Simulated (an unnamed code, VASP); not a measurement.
## Nb: VASP beside the unnamed code

Contents of INCAR:

```
PREC = Accurate ; ENCUT = 500
EDIFF = 1E-6 ; ISMEAR = -1
SIGMA = 0.05 ; LREAL = F
LASPH = T ; NELM = 120
ALGO = Normal ; ISIF = 2
LWAVE = F ; LCHARG = F
GGA = PS ; NBANDS = 12
GGA_COMPAT = F
```

The input KPOINTS:

```
Automatic mesh
0
Gamma
  11 11 11
```

File POSCAR:

```
Nb
1.0
    0.0000000000      2.1573000000      2.1150000000
    2.1573000000      0.0000000000      2.1150000000
    2.1573000000      2.1573000000      0.0000000000
Nb
1
Direct
    0.0000000000      0.0000000000      0.0000000000
```

Contents of input.yaml:

```yaml
crystal:
  lattice:
    - [0.0, 2.1573, 2.115]
    - [2.1573, 0.0, 2.115]
    - [2.1573, 2.1573, 0.0]
  atoms:
    - { symbol: Nb, position: [0.0, 0.0, 0.0] }
kpoints:
  mp_grid: { grid: [11, 11, 11] }
scf:
  occupations: { method: fermi_dirac, width: 0.05 }
hamiltonian:
  xc: pbesol
  pseudopotentials: { kind: all_electron, lapw: { basis_error: 0.001 } }
output:
  forces: true
  stress: true
  eigenvalues: true
```

Change from the starting cell: strain_xy = 0.02.

Alike in both runs: task single point; functional PBEsol; k mesh 11 × 11 × 11; occupations fermi-dirac, width 0.05 eV; no spin polarisation.

|  | VASP | unnamed code |
| --- | --- | --- |
| version | VASP 6.6.1 | unnamed code |
| potentials or method | VASP PAW PBE potentials, release 64 (Nb_sv), cutoff 500 eV | all-electron LAPW, scalar-relativistic |

The unnamed code gave:

- gap on the k mesh at the Fermi level (eV): none
- pressure (GPa): -12.8
- traceless stress, the component that is largest in VASP (GPa): -3.32

Question: What did VASP give for the same quantities?

Answer: gap on the k mesh at the Fermi level (eV): none; pressure (GPa): -13.1; traceless stress, the component that is largest in VASP (GPa): -3.30.

VASP's potentials were made for PBE, not for PBEsol. A gap of «none» marks a metal or a gap that the smearing closes. The unnamed code ran all-electron here, and VASP with PAW potentials.

Run times:

- unnamed code: 6.6 s of wall time on 1 thread of an AMD EPYC 7R13 (Zen 3), started by `dft run input.yaml --threads 1 --pin off --max-ram 3072MiB --backend cpu --events-out ev --progress --plain --runs-dir out`.

Each run was timed once on a host shared with other jobs, which can slow it. A time includes anything else that the run computed. The unnamed code was a development build.
